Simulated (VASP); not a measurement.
A run of VASP 6.6.1:

INCAR

```
SYSTEM = Sr
PREC     = Accurate       ! precision mode
ENCUT    = 520            ! plane-wave cutoff, eV
EDIFF    = 1E-6           ! SCF threshold, eV
ISMEAR   = -1             ! smearing method
SIGMA    = 0.08           ! smearing width, eV
LREAL    = .FALSE.        ! projectors in reciprocal space
LASPH    = .TRUE.         ! aspherical terms in the spheres
NELM     = 60             ! most SCF steps
ALGO     = Normal         ! electronic algorithm
ISIF     = 2              ! what is computed and relaxed
LWAVE    = .FALSE.        ! write WAVECAR
LCHARG   = .TRUE.         ! write CHGCAR
LELF     = .TRUE.         ! ELF
LVHAR    = .TRUE.       
NBANDS   = 11             ! bands
```

Contents of KPOINTS:

```
Automatic mesh
0
G
  10 10 10
  0 0 0
```

File POSCAR:

```
Sr
1.0
    0.0000000000      3.0423500000      3.0119265000
    3.0423500000      0.0000000000      3.0119265000
    3.0423500000      3.0423500000      0.0000000000
Sr
1
Direct
    0.0000000000      0.0000000000      0.0000000000
```

Potentials or basis: VASP PAW LDA potentials, release 64 (Sr_sv).

Run with:

```console
$ cat potpaw_LDA.64/Sr_sv/POTCAR > POTCAR
$ mpirun -np 1 vasp_std > vasp.out
```

Hardware: 1 thread of Intel(R) Xeon(R) 6975P-C (Granite Rapids) (shared host).

Problem. How long does it take, and how much memory?

Solution. Wall time 15 s on 1 thread of Intel(R) Xeon(R) 6975P-C (Granite Rapids) (shared host), peak memory 0.19 GiB. Counts: scf iterations 11, k points 102.
